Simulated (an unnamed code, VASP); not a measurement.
**Two plane-wave programs on Si2W**

```xyz
12
Lattice="3.2290 -3.2290 0.0000 -3.2290 -3.2290 0.0000 0.0000 0.0000 -7.8668" Properties=species:S:1:pos:R:3 pbc="T T T"
Si    0.0000    0.0000   -5.2348
Si    1.6145   -1.6145   -1.3014
Si    0.0000   -3.2290   -5.2348
Si   -1.6145   -1.6145   -1.3014
Si    0.0000    0.0000   -2.6320
Si    1.6145   -1.6145   -6.5655
Si    0.0000   -3.2290   -2.6320
Si   -1.6145   -1.6145   -6.5655
W    -1.6145   -1.6145   -3.8434
W     0.0000   -3.2290    0.0000
W    -1.6145   -4.8435   -3.9334
W    -3.2290   -3.2290    0.0000
```

Alike in both runs: task single point; functional PBE; k mesh 10 × 10 × 6; occupations gaussian, width 0.15 eV; no spin polarisation.

|  | VASP | unnamed code |
| --- | --- | --- |
| version | VASP 6.6.1 | unnamed code |
| potentials or method | VASP PAW PBE potentials, release 64 (Si, W_sv) | scalar-relativistic, plane waves, PAW |
| plane-wave cutoff (eV) | 520 | 420 |
| valence electrons in the cell | 88 | 88 |

VASP gave:

| Property | Result |
| --- | --- |
| gap on the k mesh at the Fermi level (eV) | none |
| pressure (GPa) | 0.4 |
| traceless stress, the component that is largest in VASP (GPa) | 0.37 |
| rms of the force components (eV/Å) | 0.301 |

**Question.** Which values does the unnamed code return?

**Answer.** gap on the k mesh at the Fermi level (eV): none; pressure (GPa): 0.3; traceless stress, the component that is largest in VASP (GPa): 0.42; rms of the force components (eV/Å): 0.301.

Atom by atom the forces differ by 0.002 eV/Å (rms over components). A gap of «none» marks a metal or a gap that the smearing closes.

Spin-orbit coupling is off throughout.

Time and hardware:

- unnamed code: 34 s of wall time on 1 thread of an Intel Xeon 6975P-C (Granite Rapids), started by `dft run input.yaml --threads 1 --pin off --max-ram 2560MiB --backend cpu --events-out ev --progress --plain --runs-dir out`.

Each time is that of a single run on a host shared with other jobs, which can slow it. A run may also have computed things that aren't shown. The unnamed code was a development build.
